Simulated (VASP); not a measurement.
Wanted: the native input for a VASP 6.6.1 run.

- Task: single point
- Functional: PBE
- Potentials or basis: VASP PAW PBE potentials, release 64 (Ga_d, As)
- Cutoff: 520 eV
- k mesh: 4 × 4 × 4
- Occupations: fermi-dirac, width 0.05 eV
- Spin: no spin polarisation
- Dipole correction: no
- Further INCAR settings: ALGO = Normal; EDIFF = 1e-07; NBANDS = 16

The structure of GaAs (zinc blende type) lies in POSCAR:

```
GaAs
1.0
    0.0000000000      2.8750000000      2.8750000000
    2.8750000000      0.0000000000      2.8750000000
    2.8750000000      2.8750000000      0.0000000000
Ga As
1 1
Direct
    0.0060245245      0.0060245245      0.0060245245
    0.2500000000      0.2500000000      0.2500000000
```

One way to write it, as run:

INCAR

```
SYSTEM = GaAs
ALGO = Normal
EDIFF = 1E-7
ENCUT = 520
GGA = PE
ISIF = 2
ISMEAR = -1
LASPH = .TRUE.
LCHARG = .TRUE.
LELF = .TRUE.
LREAL = .FALSE.
LVHAR = .TRUE.
LWAVE = .FALSE.
NBANDS = 16
NELM = 100
PREC = Accurate
SIGMA = 0.05
```

KPOINTS

```
k-points
0
G
  4 4 4
  0 0 0
```

Potentials or basis: VASP PAW PBE potentials, release 64 (Ga_d, As).

The run is started by

```sh
$ cat potpaw_PBE.64/Ga_d/POTCAR potpaw_PBE.64/As/POTCAR > POTCAR
$ mpirun -np 1 vasp_std > vasp.out
```

Results of the run:

- Pressure: 0.7 GPa
- Largest force: 0.539 eV/Å

Caveat: the k points lie up to 0.47 Å⁻¹ apart.

Wall time 16 s on 1 thread of AMD EPYC 7R43 64-Core Processor (Zen 3), with other jobs on the host, peak memory 0.13 GiB.
